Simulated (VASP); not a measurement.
A run of VASP 6.6.1 is set up as follows.

Contents of POSCAR:

```
Si
1.0
   -3.8319083593      0.0000000000      0.0000000000
    0.0000000000      0.0000000000     -6.3418199252
    0.0000000000     -6.6370599682      0.0000000000
Si
8
Direct
    0.4869516713      0.9369091215      0.1666666667
    1.0130483287      0.9369091215      0.6666666667
   -0.0130483287      0.4369091215      0.3333333333
    0.5130483287      0.4369091215      0.8333333333
    0.5130483287      0.5630908785      0.1666666667
    0.9869516713      0.5630908785      0.6666666667
    0.0130483287      0.0630908785      0.3333333333
    0.4869516713      0.0630908785      0.8333333333
```

INCAR.step1

```
  PREC = Accurate
  ENCUT = 550
  ISMEAR = 0
  SIGMA = 0.05
  LREAL = False
  LASPH = True
  NELM = 120
  NBANDS = 26
  GGA = PE
  ALGO = Normal
  EDIFF = 1E-5
  LWAVE = True
  LCHARG = False
  GGA_COMPAT = False
```

Contents of INCAR.step2:

```
  PREC = Accurate
  ENCUT = 550
  EDIFF = 1E-6
  ISMEAR = 0
  SIGMA = 0.05
  LREAL = False
  LASPH = True
  NELM = 120
  ALGO = Normal
  ISIF = 2
  LWAVE = False
  LCHARG = False
  METAGGA = R2SCAN
  LMIXTAU = True
  NBANDS = 26
  ISTART = 1
  GGA_COMPAT = False
```

KPOINTS

```
Automatic mesh
0
Gamma
  8 4 4
```

Potentials or basis: VASP PAW PBE potentials, release 64 (Si).

Launch:

```console
$ cat potpaw_PBE.64/Si/POTCAR > POTCAR
$ cp INCAR.step1 INCAR
$ mpirun -np 1 vasp_std > vasp.out
$ cp INCAR.step2 INCAR
$ mpirun -np 1 vasp_std > vasp.out
```

**Question.** Predict the largest force.

**Answer.** 1.242 eV/Å.

**Question.** Predict the band gap on the k mesh.

**Answer.** 0.55 eV.

Forces on the atoms (eV/Å):
```
Si  -1.232  0.125  0.095
Si   1.232  0.125  0.095
Si  -1.232 -0.125  0.095
Si   1.232 -0.125  0.095
Si   1.232  0.125 -0.095
Si  -1.232  0.125 -0.095
Si   1.232 -0.125 -0.095
Si  -1.232 -0.125 -0.095
```

Caveat: the cell differs from its parent crystal (atoms displaced along a vibrational mode); the PAW data sets were made with another functional, which shifts forces and pressure a little. A k mesh can miss the band edges.

The r2SCAN single point behind this (8 atoms in its input) took 16 min (wall time) on one MPI rank of virtual AMD Turin. The host was shared with other jobs, which can slow a run.
